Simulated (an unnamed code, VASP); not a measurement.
## Mn: VASP beside the unnamed code

```
CELL_PARAMETERS angstrom
4.32742 0.00000 0.00000
0.00000 4.32742 0.00000
0.00000 0.00000 4.32742
ATOMIC_POSITIONS crystal
Mn 0.00000 0.00000 0.00000
Mn 0.50000 0.50000 0.50000
Mn 0.25000 0.00000 0.50000
Mn 0.75000 0.00000 0.50000
Mn 0.50000 0.25000 0.00000
Mn 0.50000 0.75000 0.00000
Mn 0.00000 0.50000 0.25000
Mn 0.00000 0.50000 0.75000
```

Alike in both runs: functional LDA; k mesh 6 × 6 × 6; occupations fermi-dirac, width 0.1 eV; no spin polarisation.

The unnamed code relaxed the structure, and its values are those at the end. VASP's run is a single point on that final structure, the one shown.

|  | VASP | unnamed code |
| --- | --- | --- |
| version | VASP 6.6.1 | unnamed code |
| potentials or method | VASP PAW LDA potentials, release 64 (Mn_pv) | plane waves (420 eV) with PAW, scalar-relativistic |
| plane-wave cutoff (eV) | 520 | 420 |
| valence electrons in the cell | 104 | 120 |

|  | VASP | unnamed code | unnamed code less VASP |
| --- | --- | --- | --- |
| pressure (GPa) | 0.6 | 0.0 | -0.64 |

The unnamed code warns that its potentials were made for another functional, while VASP's fit it. LDA's correlation is that of Perdew and Zunger in VASP and of Perdew and Wang (1992) in the unnamed code. VASP's potentials hold 104 valence electrons a cell and the unnamed code's 120, so a difference there can come from the potentials and not from the codes.

Time and hardware:

- unnamed code: 9.1 s of wall time on 4 threads of an Intel Xeon 6975P-C (Granite Rapids), started by `dft run input.yaml --threads 4 --pin off --max-ram 8192MiB --backend cpu --events-out ev --progress --plain --runs-dir out`.

Each run was timed once on a host shared with other jobs, which can slow it. The unnamed code's time covers its whole relaxation, of 7 steps. The unnamed code was a development build.
